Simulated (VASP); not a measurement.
# Cd (P6_3/mmc) in VASP: single point with PBE

Aim: the single point of Cd with PBE.

Everything below comes from runs of VASP 6.6.1. Logs are shortened: lines on timing, memory, paths and dates and some standing lists are left out, and cuts for length are marked.

## 1. The cell of the first run

Symmetry: P6_3/mmc, No. 194, hexagonal system. The conventional cell has a = 2.949 Å, b = 2.949 Å, c = 5.561 Å, α = 90.00°, β = 90.00°, γ = 120.00°. Cd (site symmetry -6m2) has 12 Cd at 2.95 to 3.26 Å within 3.9 Å.

## 2. Single point, PBE

The input, POSCAR:

```
Cd
1.0
    1.4743740000      2.5536910000      0.0000000000
   -1.4743740000      2.5536910000      0.0000000000
    0.0000000000      0.0000000000      5.5609770000
Cd
2
Direct
    0.3333300000      0.3333400000      0.2500000000
    0.6666600000      0.6666700000      0.7500000000
```

The input, INCAR.step1:

```
SYSTEM = Cd
PREC = Accurate
ENCUT = 400
EDIFF = 1E-6
ISMEAR = -1
SIGMA = 0.1
LREAL = .False.
LASPH = .True.
NELM = 120
ALGO = Normal
ISIF = 2
LWAVE = .False.
LCHARG = .True.
GGA = PE
NBANDS = 19
GGA_COMPAT = .False.
NEDOS = 2001
LORBIT = 11
```

The input, KPOINTS.step1:

```
Automatic mesh
0
Gamma
  13 13 6
  0 0 0
```

The input, INCAR.step2:

```
SYSTEM = Cd
PREC = Accurate
ENCUT = 400
EDIFF = 1E-6
ISMEAR = -5
SIGMA = 0.1
LREAL = .False.
LASPH = .True.
NELM = 120
ALGO = Normal
ISIF = 2
LWAVE = .False.
LCHARG = .False.
GGA = PE
LORBIT = 11
NBANDS = 19
NEDOS = 1001
ICHARG = 11
GGA_COMPAT = .False.
```

The input, KPOINTS.step2:

```
Automatic mesh
0
Gamma
  20 20 9
  0 0 0
```

Potentials or basis: VASP PAW PBE potentials, release 64 (Cd).

The run is started by

```bash
cat potpaw_PBE.64/Cd/POTCAR > POTCAR
cp INCAR.step1 INCAR
cp KPOINTS.step1 KPOINTS
mpirun -np 1 vasp_std > vasp.out
cp INCAR.step2 INCAR
cp KPOINTS.step2 KPOINTS
mpirun -np 1 vasp_std > vasp.out
```

OUTCAR:

```text
SYSTEM = Cd
   PREC = Accurate
   ENCUT = 400
   EDIFF = 1E-6
   ISMEAR = -5
   LREAL = .False.
   LASPH = .True.
   NELM = 120
   ISIF = 2
   GGA = PE
   LORBIT = 11
   ICHARG = 11

 ion  position               nearest neighbor table
   1  0.333  0.333  0.250-   2 3.26   2 3.26   2 3.26   2 3.26   2 3.26   2 3.26
   2  0.667  0.667  0.750-   1 3.26   1 3.26   1 3.26   1 3.26   1 3.26   1 3.26

  LATTYP: Found a hexagonal cell.
 ALAT       =     2.9487482794
 C/A-ratio  =     1.8858771496

  Lattice vectors:

 A1 = (   1.4743740000,  -2.5536910000,   0.0000000000)
 A2 = (   1.4743740000,   2.5536910000,   0.0000000000)
 A3 = (   0.0000000000,   0.0000000000,   5.5609770000)

Analysis of symmetry for initial positions (statically):
=====================================================================
 Subroutine PRICEL returns:
 Original cell was already a primitive cell.

 Routine SETGRP: Setting up the symmetry group for a
 hexagonal supercell.

 Subroutine GETGRP returns: Found  8 space group operations
 (whereof  2 operations were pure point group operations)
 out of a pool of 24 trial point group operations.

The static configuration has the point symmetry C_2 .
 The point group associated with its full space group is D_2h.

Analysis of symmetry for dynamics (positions and initial velocities):
=====================================================================
 Subroutine PRICEL returns:
 Original cell was already a primitive cell.

 Routine SETGRP: Setting up the symmetry group for a
 hexagonal supercell.

 Subroutine GETGRP returns: Found  8 space group operations
 (whereof  2 operations were pure point group operations)
 out of a pool of 24 trial point group operations.

The dynamic configuration has the point symmetry C_2 .
 The point group associated with its full space group is D_2h.

 Subroutine INISYM returns: Found  8 space group operations
 (whereof  2 operations are pure point group operations),
 and found     1 'primitive' translations

----------------------------------------------------------------------------------------

                                     Primitive cell

  volume of cell :      41.8752

  direct lattice vectors                    reciprocal lattice vectors
     1.474374000  2.553691000  0.000000000     0.339126979  0.195795028  0.000000000
[... 91 lines left out ...]
   NSW    =      0    number of steps for IOM
   IBRION =     -1    ionic relax: 0-MD 1-quasi-New 2-CG
   NFREE  =      0    steps in history (QN), initial steepest desc. (CG)
   ISIF   =      2    stress and relaxation
   ISYM   =      2    0-nonsym 1-usesym 2-fastsym
   POTIM  = 0.5000    time-step for ionic-motion
   TEBEG  =    0.0;   TEEND  =   0.0 temperature during run
   PSTRESS=    0.0 pullay stress
   NELECT =      24.0000    total number of electrons
   NUPDOWN=      -1.0000    fix difference up-down
   EMIN   =  10.00;   EMAX   =-10.00  energy-range for DOS
   EFERMI =   0.00;   METHOD = LEGACY
   ISMEAR =    -5;   SIGMA  =   0.10  broadening in eV -4-tet -1-fermi 0-gaus
   EFERMI_NEDOS =   21; number of points for ismear=-14 and -15
   IALGO  =     38    algorithm
   IMIX   =      4    mixing-type and parameters
     AMIX     =   0.40;   BMIX     =  1.00
     AMIX_MAG =   1.60;   BMIX_MAG =  1.00
  volume/ion in A,a.u.               =      20.94       141.29
  Fermi-wavevector in a.u.,A,eV,Ry     =   1.359856  2.569755 25.160002  1.849208
  Thomas-Fermi vector in A             =   2.486568
   LORBIT       =     11    0 simple, 1 ext, 2 COOP (PROOUT), +10 PAW based schemes
   GGA     = PE    functional components
   LHFCALC =     F    Hartree Fock is set to
   AEXX    =    0.0000 exact exchange contribution
   IVDW    =     0    specifies the selected vdW correction
   LEPSILON=     F    determine dielectric tensor
   LRPA    =     F    only Hartree local field effects (RPA)
 non-spin polarized calculation
 Fermi weights with tetrahedron method with Bloechl corrections
  energy-cutoff  :      400.00
  volume of cell :       41.88
 maximum number of plane-waves:       782

 number of electron      24.0000002 magnetization

 Free energy of the ion-electron system (eV)
  ---------------------------------------------------
  ext. energy  EPLUGINS =         0.00000000
  ---------------------------------------------------
  free energy    TOTEN  =        -1.43027548 eV

  energy without entropy =       -1.43027548  energy(sigma->0) =       -1.43027548

 E-fermi :   3.2160     XC(G=0): -11.1959

 val. band max:        3.4258705139   @ k =   0.3500  -0.3500   0.3333
 cond. band min:       3.0504581870   @ k =   0.3000  -0.0000   0.0000
 fundamental gap:     -0.3754123269
 Fermi energy:         3.2159617534

 k-point     1 :       0.0000    0.0000    0.0000
  band No.  band energies     occupation
      1      -6.8266      2.00000
      2      -6.5437      2.00000
      3      -6.1423      2.00000
      4      -6.1423      2.00000
      5      -6.0870      2.00000
      6      -6.0870      2.00000
[... 505 lines left out ...]
      6      -5.9473      2.00000
[... 11 lines left out ...]
     18      18.3676      0.00000
     19      18.8933      0.00000

 [... further k-points ...]

------------------------ aborting loop because EDIFF is reached ----------------------------------------

  FORCE on cell =-STRESS in cart. coord.  units (eV):
  Direction    XX          YY          ZZ          XY          YZ          ZX
  --------------------------------------------------------------------------------------
  -------------------------------------------------------------------------------------
  Total        1.2984966      1.2997988      0.9171933     -0.0000000      0.0000000      0.0000000
  in kB       49.6814552     49.7312758     35.0925050     -0.0000000      0.0000000      0.0000000
  external PRESSURE =      44.8350787 kB  Pullay stress =       0.0000000 kB

 VOLUME and BASIS-vectors are now :
 -----------------------------------------------------------------------------
  energy-cutoff  :      400.00
  volume of cell :       41.88
      direct lattice vectors                 reciprocal lattice vectors
     1.474374000  2.553691000  0.000000000     0.339126979  0.195795028  0.000000000
    -1.474374000  2.553691000  0.000000000    -0.339126979  0.195795028  0.000000000
     0.000000000  0.000000000  5.560977000     0.000000000  0.000000000  0.179824516

 POSITION                                       TOTAL-FORCE (eV/Angst)
 -----------------------------------------------------------------------------------
     -0.00001      1.70247      1.39024         0.000000     -0.000031     -0.000000
     -0.00001      3.40491      4.17073         0.000000      0.000031      0.000000
 -----------------------------------------------------------------------------------
    total drift:                               -0.000000      0.000000      0.000000

  FREE ENERGIE OF THE ION-ELECTRON SYSTEM (eV)
  ---------------------------------------------------
  free  energy   TOTEN  =        -1.4302754770 eV

  energy  without entropy=       -1.4302754770  energy(sigma->0) =       -1.43027548

 total charge

# of ion       s       p       d       tot
------------------------------------------
    1        0.527   0.328   9.480  10.336
    2        0.527   0.328   9.480  10.336
--------------------------------------------------
tot          1.055   0.657  18.960  20.671
```

OUTCAR.step1:

```text
SYSTEM = Cd
   PREC = Accurate
   ENCUT = 400
   EDIFF = 1E-6
   ISMEAR = -1
   LREAL = .False.
   LASPH = .True.
   NELM = 120
   ISIF = 2
   GGA = PE
   LORBIT = 11

 ion  position               nearest neighbor table
[... 750 lines left out ...]

  FREE ENERGIE OF THE ION-ELECTRON SYSTEM (eV)
  ---------------------------------------------------
  free  energy   TOTEN  =        -1.4481364761 eV

  energy  without entropy=       -1.4361183018  energy(sigma->0) =       -1.44212739

 total charge

# of ion       s       p       d       tot
------------------------------------------
    1        0.527   0.328   9.480  10.335
    2        0.527   0.328   9.480  10.335
--------------------------------------------------
tot          1.053   0.656  18.961  20.670
```

Run time: 2.6 min. Hardware: 1 thread of Intel Xeon 8481C, shared host; peak memory 0.34 GiB.

What came out:

```
Valence electrons inside the program's atomic spheres : Cd 10.34
```
